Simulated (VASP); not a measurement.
# Ge in VASP: further runs, part 2 of 3

VASP 6.6.1. Earlier steps stand in the parts before.

### 3 Electric field gradients, LDA (equal xy, yz and zx shear strains of -3 %)

The input, INCAR:

```
SYSTEM = Ge
PREC     = Accurate       ! precision mode
ENCUT    = 410            ! plane-wave cutoff, eV
EDIFF    = 1E-8           ! SCF threshold, eV
ISMEAR   = -1             ! smearing method
SIGMA    = 0.05           ! smearing width, eV
LREAL    = .FALSE.        ! projectors in reciprocal space
LASPH    = .TRUE.         ! aspherical terms in the spheres
NELM     = 120            ! most SCF steps
ALGO     = Normal         ! electronic algorithm
ISIF     = 2              ! what is computed and relaxed
LWAVE    = .FALSE.        ! write WAVECAR
LCHARG   = .FALSE.        ! write CHGCAR
GGA      = CA             ! functional
LEFG     = .TRUE.       
NBANDS   = 21             ! bands
GGA_COMPAT= .FALSE.
```

The input, KPOINTS:

```
regular mesh
0
G
  10 10 10
  0 0 0
```

The input, POSCAR:

```
Ge
1.0
   -0.0848631000      2.7863384500      2.7863384500
    2.7863384500     -0.0848631000      2.7863384500
    2.7863384500      2.7863384500     -0.0848631000
Ge
2
Direct
    0.5000000000      0.5000000000      0.5000000000
    0.7500000000      0.7500000000      0.7500000000
```

Potentials or basis: VASP PAW LDA potentials, release 64 (Ge_d).

On the command line:

```
cat potpaw_LDA.64/Ge_d/POTCAR > POTCAR
mpirun -np 1 vasp_std > vasp.out
```

OUTCAR:

```text
SYSTEM = Ge
   PREC = Accurate
   ENCUT = 410
   EDIFF = 1E-8
   ISMEAR = -1
   LREAL = .FALSE.
   LASPH = .TRUE.
   NELM = 120
   ISIF = 2
   GGA = CA

 ion  position               nearest neighbor table
   1  0.500  0.500  0.500-   2 2.38   2 2.47   2 2.47   2 2.47
   2  0.750  0.750  0.750-   1 2.38   1 2.47   1 2.47   1 2.47

  LATTYP: Found a trigonal (rhomboedric) cell.
 ALAT       =     3.9413913358
 COS(alpha) =     0.4693254694

  Lattice vectors:

 A1 = (  -0.0848631000,   2.7863384500,   2.7863384500)
 A2 = (   2.7863384500,  -0.0848631000,   2.7863384500)
 A3 = (   2.7863384500,   2.7863384500,  -0.0848631000)

Analysis of symmetry for initial positions (statically):
=====================================================================
 Subroutine PRICEL returns:
 Original cell was already a primitive cell.

 Routine SETGRP: Setting up the symmetry group for a
[... 767 lines left out ...]
  energy-cutoff  :      410.00
  volume of cell :       45.24
      direct lattice vectors                 reciprocal lattice vectors
    -0.084863100  2.786338450  2.786338450    -0.171450187  0.176836056  0.176836056
     2.786338450 -0.084863100  2.786338450     0.176836056 -0.171450187  0.176836056
     2.786338450  2.786338450 -0.084863100     0.176836056  0.176836056 -0.171450187

 POSITION                                       TOTAL-FORCE (eV/Angst)
 -----------------------------------------------------------------------------------
      2.74391      2.74391      2.74391        -0.294590     -0.294590     -0.294590
      4.11586      4.11586      4.11586         0.294590      0.294590      0.294590
 -----------------------------------------------------------------------------------
    total drift:                                0.000000      0.000000      0.000000

  FREE ENERGIE OF THE ION-ELECTRON SYSTEM (eV)
  ---------------------------------------------------
  free  energy   TOTEN  =       -10.3542000876 eV

  energy  without entropy=      -10.3534058573  energy(sigma->0) =      -10.35380297

 Electric field gradients (V/A^2)
---------------------------------------------------------------------
 ion       V_xx      V_yy      V_zz      V_xy      V_xz      V_yz
---------------------------------------------------------------------
   1      -0.000     0.000     0.000   -15.287   -15.287   -15.287
   2      -0.000    -0.000     0.000   -15.287   -15.287   -15.287
---------------------------------------------------------------------

 Electric field gradients after diagonalization (V/A^2)
 (convention: |V_zz| > |V_xx| > |V_yy|)
----------------------------------------------------------------------
 ion       V_xx      V_yy      V_zz     asymmetry (V_yy - V_xx)/ V_zz
----------------------------------------------------------------------
   1      15.287    15.287   -30.575       0.000
   2      15.287    15.287   -30.575       0.000
----------------------------------------------------------------------

           NMR quadrupolar parameters

 Cq : quadrupolar parameter    Cq=e*Q*V_zz/h
 eta: asymmetry parameters     (V_yy - V_xx)/ V_zz
 Q  : nuclear electric quadrupole moment in mb (millibarn)
----------------------------------------------------------------------
 ion       Cq(MHz)       eta       Q (mb)
----------------------------------------------------------------------
   1      -0.074       0.000       1.000
   2      -0.074       0.000       1.000
----------------------------------------------------------------------
```

OSZICAR:

```text
N       E                     dE             d eps       ncg     rms          rms(c)
DAV:   1     0.177542152976E+03    0.17754E+03   -0.13009E+04  5468   0.317E+03
DAV:   2     0.146906431197E+02   -0.16285E+03   -0.15773E+03  4907   0.554E+02
DAV:   3    -0.976077560577E+01   -0.24451E+02   -0.24328E+02  5617   0.134E+02
DAV:   4    -0.105177782271E+02   -0.75700E+00   -0.75672E+00  5417   0.280E+01
DAV:   5    -0.105297403655E+02   -0.11962E-01   -0.11962E-01  5537   0.383E+00    0.329E+00
DAV:   6    -0.104119869420E+02    0.11775E+00   -0.37042E-02  5372   0.166E+00    0.188E+00
DAV:   7    -0.103535222746E+02    0.58465E-01   -0.75152E-02  5363   0.207E+00    0.145E-01
DAV:   8    -0.103541828290E+02   -0.66055E-03   -0.65809E-03  5492   0.909E-01    0.506E-02
DAV:   9    -0.103541988732E+02   -0.16044E-04   -0.16381E-04  5970   0.157E-01    0.219E-02
DAV:  10    -0.103542003024E+02   -0.14292E-05   -0.14848E-05  7086   0.446E-02    0.450E-03
DAV:  11    -0.103542001099E+02    0.19245E-06   -0.16219E-06  5495   0.116E-02    0.116E-03
DAV:  12    -0.103542000904E+02    0.19470E-07   -0.18642E-07  5717   0.289E-03    0.507E-04
DAV:  13    -0.103542000876E+02    0.28767E-08   -0.77171E-09  3416   0.137E-03
   1 F= -.10354200E+02 E0= -.10353803E+02  d E =-.794230E-03
```

stdout:

```text
POSCAR found type information on POSCAR Ge
 POSCAR found :  1 types and       2 ions
 scaLAPACK will be used
 LDA part: xc-table for (Slater(with rela. corr.)+CA(PZ))
 , standard interpolation
 POSCAR, INCAR and KPOINTS ok, starting setup
 FFT: planning ... GRIDC
 FFT: planning ... GRID_SOFT
 FFT: planning ... GRID
 WAVECAR not read
 entering main loop
ion   1

ion   2
```

Run time: 87 s. Hardware: 1 thread of Intel Xeon 8481C, shared host; peak memory 0.18 GiB.

Results:

| Property | Result |
| --- | --- |
| Free energy | -10.3542 eV |
| Pressure | -1.2 GPa |
| Largest force | 0.510 eV/Å |
| Band gap on the k mesh | zero (bands 14 and 15 overlap by 0.26 eV) |
| Largest electric field gradient by atom | Ge -30.6 V/Å² |

Forces in eV/Å, atoms in the order of the input:
```
Ge  -0.295 -0.295 -0.295
Ge   0.295  0.295  0.295
```

Electric field gradients, principal values (V/Å²):
| atom | least | middle | greatest (by size) |
| --- | --- | --- | --- |
| 1 Ge | 15.287 | 15.287 | -30.575 |
| 2 Ge | 15.287 | 15.287 | -30.575 |

Caveat: the cell differs from its parent crystal (equal xy, yz and zx shear strains of -3 %); semilocal functionals underestimate gaps, and a narrow one can read as zero; without QUAD_EFG the Cq values of the log hold for a quadrupole moment of 1 mb, not for the nuclei.

### 4 Electric field gradients, LDA (equal xy, yz and zx shear strains of -1 %)

The input, INCAR:

```
SYSTEM = Ge
  PREC = Accurate
  ENCUT = 410
  EDIFF = 1E-8
  ISMEAR = -1
  SIGMA = 0.05
  LREAL = .FALSE.
  LASPH = .TRUE.
  NELM = 120
  ALGO = Normal
  ISIF = 2
  LWAVE = .FALSE.
  LCHARG = .FALSE.
  LEFG = .TRUE.
  NBANDS = 21
  GGA_COMPAT = .FALSE.
```

KPOINTS is that of step 3.

The input, POSCAR:

```
Ge
1.0
   -0.0282877000      2.8146261500      2.8146261500
    2.8146261500     -0.0282877000      2.8146261500
    2.8146261500      2.8146261500     -0.0282877000
Ge
2
Direct
    0.5000000000      0.5000000000      0.5000000000
    0.7500000000      0.7500000000      0.7500000000
```

Potentials or basis: VASP PAW LDA potentials, release 64 (Ge_d).

On the command line:

```
cat potpaw_LDA.64/Ge_d/POTCAR > POTCAR
mpirun -np 1 vasp_std > vasp.out
```

OUTCAR:

```text
SYSTEM = Ge
   PREC = Accurate
   ENCUT = 410
   EDIFF = 1E-8
   ISMEAR = -1
   LREAL = .FALSE.
   LASPH = .TRUE.
   NELM = 120
   ISIF = 2

 ion  position               nearest neighbor table
   1  0.500  0.500  0.500-   2 2.43   2 2.46   2 2.46   2 2.46
   2  0.750  0.750  0.750-   1 2.43   1 2.46   1 2.46   1 2.46

  LATTYP: Found a trigonal (rhomboedric) cell.
 ALAT       =     3.9805829878
 COS(alpha) =     0.4899250057

  Lattice vectors:

 A1 = (  -0.0282877000,   2.8146261500,   2.8146261500)
 A2 = (   2.8146261500,  -0.0282877000,   2.8146261500)
 A3 = (   2.8146261500,   2.8146261500,  -0.0282877000)

Analysis of symmetry for initial positions (statically):
=====================================================================
 Subroutine PRICEL returns:
 Original cell was already a primitive cell.

 Routine SETGRP: Setting up the symmetry group for a
 trigonal (rhombohedral) supercell.

 Subroutine GETGRP returns: Found 12 space group operations
 (whereof  6 operations were pure point group operations)
 out of a pool of 12 trial point group operations.

The static configuration has the point symmetry C_3v.
 The point group associated with its full space group is D_3d.

Analysis of symmetry for dynamics (positions and initial velocities):
=====================================================================
 Subroutine PRICEL returns:
 Original cell was already a primitive cell.

 Routine SETGRP: Setting up the symmetry group for a
 trigonal (rhombohedral) supercell.

 Subroutine GETGRP returns: Found 12 space group operations
 (whereof  6 operations were pure point group operations)
 out of a pool of 12 trial point group operations.

The dynamic configuration has the point symmetry C_3v.
 The point group associated with its full space group is D_3d.

 Subroutine INISYM returns: Found 12 space group operations
 (whereof  6 operations are pure point group operations),
 and found     1 'primitive' translations

----------------------------------------------------------------------------------------

                                     Primitive cell

  volume of cell :      45.2679

  direct lattice vectors                    reciprocal lattice vectors
    -0.028287700  2.814626150  2.814626150    -0.174987627  0.176764151  0.176764151
     2.814626150 -0.028287700  2.814626150     0.176764151 -0.174987627  0.176764151
     2.814626150  2.814626150 -0.028287700     0.176764151  0.176764151 -0.174987627

  length of vectors
     3.980582988  3.980582988  3.980582988     0.305142261  0.305142261  0.305142261

  position of ions in fractional coordinates (direct lattice)
     0.500000000  0.500000000  0.500000000
     0.750000000  0.750000000  0.750000000

  ion indices of the primitive-cell ions
   primitive index   ion index
                 1           1
                 2           2

----------------------------------------------------------------------------------------

 KPOINTS: regular mesh
[... 68 lines left out ...]
   EDIFF  = 0.1E-07   stopping-criterion for ELM
   LREAL  =      F    real-space projection
   EDIFFG = 0.1E-06   stopping-criterion for IOM
   NSW    =      0    number of steps for IOM
   IBRION =     -1    ionic relax: 0-MD 1-quasi-New 2-CG
   NFREE  =      0    steps in history (QN), initial steepest desc. (CG)
   ISIF   =      2    stress and relaxation
   ISYM   =      2    0-nonsym 1-usesym 2-fastsym
   POTIM  = 0.5000    time-step for ionic-motion
   TEBEG  =    0.0;   TEEND  =   0.0 temperature during run
   PSTRESS=    0.0 pullay stress
   NELECT =      28.0000    total number of electrons
   NUPDOWN=      -1.0000    fix difference up-down
   EMIN   =  10.00;   EMAX   =-10.00  energy-range for DOS
   EFERMI =   0.00;   METHOD = LEGACY
   ISMEAR =    -1;   SIGMA  =   0.05  broadening in eV -4-tet -1-fermi 0-gaus
   EFERMI_NEDOS =   21; number of points for ismear=-14 and -15
   IALGO  =     38    algorithm
   IMIX   =      4    mixing-type and parameters
     AMIX     =   0.40;   BMIX     =  1.00
     AMIX_MAG =   1.60;   BMIX_MAG =  1.00
  volume/ion in A,a.u.               =      22.63       152.74
  Fermi-wavevector in a.u.,A,eV,Ry     =   1.394860  2.635904 26.471981  1.945636
  Thomas-Fermi vector in A             =   2.518368
   LORBIT       =      0    0 simple, 1 ext, 2 COOP (PROOUT), +10 PAW based schemes
   GGA     = CA    functional components
   LHFCALC =     F    Hartree Fock is set to
   AEXX    =    0.0000 exact exchange contribution
   IVDW    =     0    specifies the selected vdW correction
   LEPSILON=     F    determine dielectric tensor
   LRPA    =     F    only Hartree local field effects (RPA)
 non-spin polarized calculation
  energy-cutoff  :      410.00
  volume of cell :       45.27
 maximum number of plane-waves:       878
 NGX is ok and might be reduce to    28

 number of electron      27.9999983 magnetization

 Free energy of the ion-electron system (eV)
  ---------------------------------------------------
  ext. energy  EPLUGINS =         0.00000000
  ---------------------------------------------------
  free energy    TOTEN  =       -10.38257304 eV

  energy without entropy =      -10.38183225  energy(sigma->0) =      -10.38220264

 E-fermi :   4.6990     XC(G=0): -10.2894

 val. band max:        4.6730877079   @ k =   0.5000   0.5000   0.5000
 cond. band min:       4.7179258987   @ k =   0.0000   0.0000   0.0000
 fundamental gap:      0.0448381908
 Fermi energy:         4.6990329455

 k-point     1 :       0.0000    0.0000    0.0000
  band No.  band energies     occupation
      1     -20.2218      2.00000
      2     -20.2053      2.00000
      3     -20.2053      2.00000
      4     -20.1745      2.00000
      5     -20.1745      2.00000
      6     -19.9693      2.00000
[... 565 lines left out ...]
     20      16.2099      0.00000
     21      16.5486      0.00000

 [... further k-points ...]
[... 5 lines left out ...]
  --------------------------------------------------------------------------------------
  -------------------------------------------------------------------------------------
  Total       -0.4244577     -0.4244577     -0.4244577      0.2279478      0.2279478      0.2279478
  in kB      -15.0229352    -15.0229352    -15.0229352      8.0678107      8.0678107      8.0678107
  external PRESSURE =     -15.0229352 kB  Pullay stress =       0.0000000 kB

 VOLUME and BASIS-vectors are now :
 -----------------------------------------------------------------------------
  energy-cutoff  :      410.00
  volume of cell :       45.27
      direct lattice vectors                 reciprocal lattice vectors
    -0.028287700  2.814626150  2.814626150    -0.174987627  0.176764151  0.176764151
     2.814626150 -0.028287700  2.814626150     0.176764151 -0.174987627  0.176764151
     2.814626150  2.814626150 -0.028287700     0.176764151  0.176764151 -0.174987627

 POSITION                                       TOTAL-FORCE (eV/Angst)
 -----------------------------------------------------------------------------------
      2.80048      2.80048      2.80048        -0.087743     -0.087743     -0.087743
      4.20072      4.20072      4.20072         0.087743      0.087743      0.087743
 -----------------------------------------------------------------------------------
    total drift:                                0.000000      0.000000      0.000000

  FREE ENERGIE OF THE ION-ELECTRON SYSTEM (eV)
  ---------------------------------------------------
  free  energy   TOTEN  =       -10.3825730371 eV

  energy  without entropy=      -10.3818322453  energy(sigma->0) =      -10.38220264

 Electric field gradients (V/A^2)
---------------------------------------------------------------------
 ion       V_xx      V_yy      V_zz      V_xy      V_xz      V_yz
---------------------------------------------------------------------
   1       0.000     0.000     0.000    -5.042    -5.042    -5.042
   2      -0.000    -0.000     0.000    -5.042    -5.042    -5.042
---------------------------------------------------------------------

 Electric field gradients after diagonalization (V/A^2)
 (convention: |V_zz| > |V_xx| > |V_yy|)
----------------------------------------------------------------------
 ion       V_xx      V_yy      V_zz     asymmetry (V_yy - V_xx)/ V_zz
----------------------------------------------------------------------
   1       5.042     5.042   -10.084       0.000
   2       5.042     5.042   -10.084       0.000
----------------------------------------------------------------------

           NMR quadrupolar parameters

 Cq : quadrupolar parameter    Cq=e*Q*V_zz/h
 eta: asymmetry parameters     (V_yy - V_xx)/ V_zz
 Q  : nuclear electric quadrupole moment in mb (millibarn)
----------------------------------------------------------------------
 ion       Cq(MHz)       eta       Q (mb)
----------------------------------------------------------------------
   1      -0.024       0.000       1.000
   2      -0.024       0.000       1.000
----------------------------------------------------------------------
```

OSZICAR:

```text
N       E                     dE             d eps       ncg     rms          rms(c)
DAV:   1     0.178611231588E+03    0.17861E+03   -0.13045E+04  5510   0.317E+03
DAV:   2     0.148829014138E+02   -0.16373E+03   -0.15894E+03  4912   0.558E+02
DAV:   3    -0.977145217385E+01   -0.24654E+02   -0.24523E+02  5552   0.135E+02
DAV:   4    -0.105440372841E+02   -0.77259E+00   -0.77225E+00  5472   0.282E+01
DAV:   5    -0.105561915538E+02   -0.12154E-01   -0.12154E-01  5612   0.387E+00    0.328E+00
DAV:   6    -0.104401884591E+02    0.11600E+00   -0.35818E-02  5402   0.160E+00    0.188E+00
DAV:   7    -0.103818718355E+02    0.58317E-01   -0.72758E-02  5324   0.197E+00    0.139E-01
DAV:   8    -0.103825328855E+02   -0.66105E-03   -0.55281E-03  5477   0.814E-01    0.487E-02
DAV:   9    -0.103825760058E+02   -0.43120E-04   -0.90157E-05  5686   0.955E-02    0.133E-02
DAV:  10    -0.103825730766E+02    0.29292E-05   -0.92234E-06  6618   0.411E-02    0.423E-03
DAV:  11    -0.103825730438E+02    0.32846E-07   -0.11528E-06  5306   0.800E-03    0.149E-03
DAV:  12    -0.103825730400E+02    0.38044E-08   -0.14626E-07  5906   0.400E-03    0.435E-04
DAV:  13    -0.103825730371E+02    0.28904E-08   -0.11410E-08  4173   0.106E-03
   1 F= -.10382573E+02 E0= -.10382203E+02  d E =-.740792E-03
```

stdout:

```text
POSCAR found type information on POSCAR Ge
 POSCAR found :  1 types and       2 ions
 scaLAPACK will be used
 LDA part: xc-table for (Slater(with rela. corr.)+CA(PZ))
 , standard interpolation
 POSCAR, INCAR and KPOINTS ok, starting setup
 FFT: planning ... GRIDC
 FFT: planning ... GRID_SOFT
 FFT: planning ... GRID
 WAVECAR not read
 entering main loop
ion   1

ion   2
```

It took 1.7 min on 1 thread of Intel Xeon 8481C, shared host; peak memory 0.18 GiB.

What came out:

```
Free energy                             : -10.3826 eV
Pressure                                : -1.5 GPa
Largest force                           : 0.152 eV/Å
Band gap on the k mesh                  : zero (bands 14 and 15 overlap by 0.04 eV)
Largest electric field gradient by atom : Ge -10.1 V/Å²
```

Forces on the atoms (eV/Å):
```
Ge  -0.088 -0.088 -0.088
Ge   0.088  0.088  0.088
```

Levels at points of the mesh, in eV from the Fermi level:
```tsv
k point	band 11	band 12	band 13	band 14	band 15	band 16	band 17	band 18
(0.00, 0.00, 0.00)	-12.78	-0.12	0.02	0.02	0.04	2.48	2.48	2.72
(0.50, 0.00, 0.00)	-10.73	-7.59	-1.36	-1.35	0.13	3.68	3.85	7.02
(0.50, 0.50, 0.00)	-8.95	-8.85	-3.10	-3.00	0.63	0.75	9.40	9.44
(0.50, 0.50, 0.50)	-10.59	-7.66	-1.45	-1.45	-0.03	3.70	3.70	6.92
```

Electric field gradients, principal values (V/Å²):
```
atom  least  middle  greatest (by size)
1 Ge  5.042   5.042             -10.084
2 Ge  5.042   5.042             -10.084
```

Caveat: the cell differs from its parent crystal (equal xy, yz and zx shear strains of -1 %); semilocal functionals underestimate gaps, and a narrow one can read as zero; without QUAD_EFG the Cq values of the log hold for a quadrupole moment of 1 mb, not for the nuclei.

(Part 2 of 3 ends here.)

The gap in the log of VASP goes by the Fermi energy; the results here count the filled bands.